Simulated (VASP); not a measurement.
Write the native input for VASP 6.6.1 that does the following.

| Property | Result |
| --- | --- |
| Task | single point |
| Functional | PBEsol |
| Potentials or basis | VASP PAW PBE potentials, release 64 (Ni, O) |
| Cutoff | 520 eV |
| k mesh | 8 × 8 × 14 |
| Occupations | gaussian, width 0.15 eV |
| Spin | no spin polarisation |
| Dipole correction | no |
| Further INCAR settings | ALGO = Normal; EDIFF = 1e-07; NBANDS = 36 |

The structure of Ni3O4 lies in POSCAR:

```
Ni3O4
1.0
    2.9242323582     -3.9238236797      0.0000000000
    2.9242323582      3.9238236797      0.0000000000
    0.0000000000      0.0000000000      2.8472645958
Ni O
3 4
Direct
    0.4995189672      0.0005155720      0.5000000000
    0.0005155720      0.4995189672      0.5000000000
    0.0082106240      0.0082106240      0.0000000000
    0.7725002286      0.7725002286      0.5000000000
    0.1967224634      0.1967224634      0.5000000000
    0.2374291353      0.7631002407      0.0000000000
    0.7631002407      0.2374291353      0.0000000000
```

This cell differs from its parent crystal: atoms displaced along a vibrational mode.

These files were run (other wordings do the same):

INCAR

```
SYSTEM = Ni3O4
ALGO = Normal
EDIFF = 1E-7
ENCUT = 520
GGA = PS
ISIF = 2
ISMEAR = 0
LASPH = .TRUE.
LCHARG = .FALSE.
LREAL = .FALSE.
LWAVE = .FALSE.
NBANDS = 36
NELM = 80
PREC = Accurate
SIGMA = 0.15
```

KPOINTS

```
k-points
0
G
  8 8 14
  0 0 0
```

Potentials or basis: VASP PAW PBE potentials, release 64 (Ni, O).

Run with:

```console
$ cat potpaw_PBE.64/Ni/POTCAR potpaw_PBE.64/O/POTCAR > POTCAR
$ mpirun -np 1 vasp_std > vasp.out
```

Results of the run:

The pressure is 1.5 GPa and the largest force is 3.415 eV/Å. The band gap on the k mesh is zero (bands 27 and 28 overlap by 0.31 eV).

Caveat: the cell differs from its parent crystal (atoms displaced along a vibrational mode); the PAW data sets were made with another functional, which shifts forces and pressure a little; the run has no spin polarisation; semilocal functionals often make such compounds metallic where correlation or magnetic order opens a gap, which also shifts bond lengths.

Wall time 9.3 min on 1 thread of Intel(R) Xeon(R) Platinum 8488C (Sapphire Rapids), with other jobs on the host, peak memory 0.4 GiB.
